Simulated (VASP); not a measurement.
A run of VASP 6.6.1 is set up as follows.

File INCAR:

```
PREC     = Accurate       # precision mode
ENCUT    = 400            # plane-wave cutoff, eV
EDIFF    = 1E-6           # SCF threshold, eV
ISMEAR   = 0              # smearing method
SIGMA    = 0.02           # smearing width, eV
LREAL    = F              # projectors in reciprocal space
LASPH    = T              # aspherical terms in the spheres
NELM     = 120            # most SCF steps
ALGO     = Normal         # electronic algorithm
ISIF     = 2              # what is computed and relaxed
LWAVE    = F              # write WAVECAR
LCHARG   = F              # write CHGCAR
LDIPOL   = T            
IDIPOL   = 3            
DIPOL    = 0.5 0.5 0.500
GGA      = PE             # functional
IVDW     = 12             # dispersion correction
NBANDS   = 16             # bands
GGA_COMPAT= F            
NELMDL   = -8
```

The input KPOINTS:

```
Automatic mesh
0
Gamma
  9 9 1
```

POSCAR

```
InP
1.0
    4.4130000000      0.0000000000      0.0000000000
   -2.2065000000      3.8217701069      0.0000000000
    0.0000000000      0.0000000000     28.0000000000
In P
1 1
Direct
    0.3333333333      0.6666666667      0.5051071429
    0.6666666667      0.3333333333      0.4948928571
```

Potentials or basis: VASP PAW PBE potentials, release 64 (In_d, P).

Command:

```bash
$ cat potpaw_PBE.64/In_d/POTCAR potpaw_PBE.64/P/POTCAR > POTCAR
$ mpirun -np 1 vasp_std > vasp.out
```

Problem. Estimate the dispersion energy per atom.

Solution. -0.116 eV.

Problem. What does it give for the band gap on the k mesh?

Solution. Zero (bands 9 and 10 overlap by 0.06 eV).

Forces in eV/Å, atoms in the order of the input:
```
In   0.000  0.000  0.027
P    0.000  0.000 -0.027
```

Caveat: spin-orbit coupling is left out, which moves the levels of the heavy elements.

Cost: the PBE+D3(BJ) single point behind this (2 atoms in its input) took 2.5 min of wall time on one MPI rank of Intel Xeon 8481C. The host was shared with other jobs.
